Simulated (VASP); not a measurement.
Input of a VASP 6.6.1 run:

File INCAR:

```
ALGO     = Normal         # electronic algorithm
EDIFF    = 1E-6           # SCF threshold, eV
ENCUT    = 400            # plane-wave cutoff, eV
GGA      = PS             # functional
GGA_COMPAT= F            
ISIF     = 2              # what is computed and relaxed
ISMEAR   = -1             # smearing method
LASPH    = T              # aspherical terms in the spheres
LCHARG   = F              # write CHGCAR
LREAL    = F              # projectors in reciprocal space
LWAVE    = F              # write WAVECAR
NBANDS   = 86             # bands
NELM     = 120            # most SCF steps
PREC     = Accurate       # precision mode
SIGMA    = 0.1            # smearing width, eV
```

File KPOINTS:

```
k-points
0
Gamma
  2 2 2
```

File POSCAR:

```
K16H
1.0
   10.4600000000      0.0000000000      0.0000000000
    0.0000000000     10.4600000000      0.0000000000
    0.0000000000      0.0000000000     10.4600000000
K H
16 1
Direct
    0.0333179732     -0.0220786807     -0.0000503824
    0.4570227533     -0.0129311663      0.0000268642
   -0.0061464627      0.5132834608      0.0001979924
    0.0088989484     -0.0039658700      0.5001882409
    0.2403488528      0.2680581262      0.2513839388
    0.5079251434      0.4917519120      0.0003118547
    0.4885043021      0.0110087954      0.5001058317
    0.7564858509      0.2342271511      0.2387261950
   -0.0153713193      0.5106435946      0.5000554493
    0.2550736138      0.7444079350      0.2365189293
    0.2404421606      0.2681842256      0.7489072658
    0.5120485660      0.4965611855      0.4999756214
    0.7413249522      0.7634039197      0.2456479924
    0.7564039197      0.2343760994      0.7614915870
    0.2551769598      0.7443272467      0.7637076482
    0.7412631931      0.7632381453      0.7545749522
    0.2461397706      0.8388839388      0.0001538241
```

Potentials or basis: VASP PAW PBE potentials, release 64 (K_sv, H).

Launch:

```bash
$ cat potpaw_PBE.64/K_sv/POTCAR potpaw_PBE.64/H/POTCAR > POTCAR
$ mpirun -np 1 vasp_std > vasp.out
```

Question: What does it give for the largest force?

Answer: 0.029 eV/Å.

Question: Estimate the band gap on the k mesh.

Answer: Zero (an odd number of electrons rules out a gap without spin polarisation).

Question: What does it give for the pressure?

Answer: -0.1 GPa.

Forces on the atoms (eV/Å):
```
K    0.002  0.006  0.000
K    0.006  0.009  0.000
K   -0.016 -0.024  0.000
K    0.003 -0.002  0.000
K    0.004  0.001  0.004
K    0.004 -0.006  0.000
K   -0.003 -0.009  0.000
K   -0.005 -0.004  0.009
K    0.001  0.000  0.000
K   -0.005  0.003 -0.012
K    0.003  0.001 -0.004
K   -0.001  0.007  0.000
K    0.003 -0.002 -0.001
K   -0.005 -0.004 -0.009
K   -0.005  0.002  0.012
K    0.003 -0.002  0.001
H    0.012  0.025 -0.001
```

Caveat: the PAW data sets were made with another functional, which shifts forces and pressure a little.

Timing: the PBEsol single point behind this (17 atoms in its input) needed 22 min of wall time on one MPI rank of Intel Xeon 8259CL. The host was shared with other jobs.
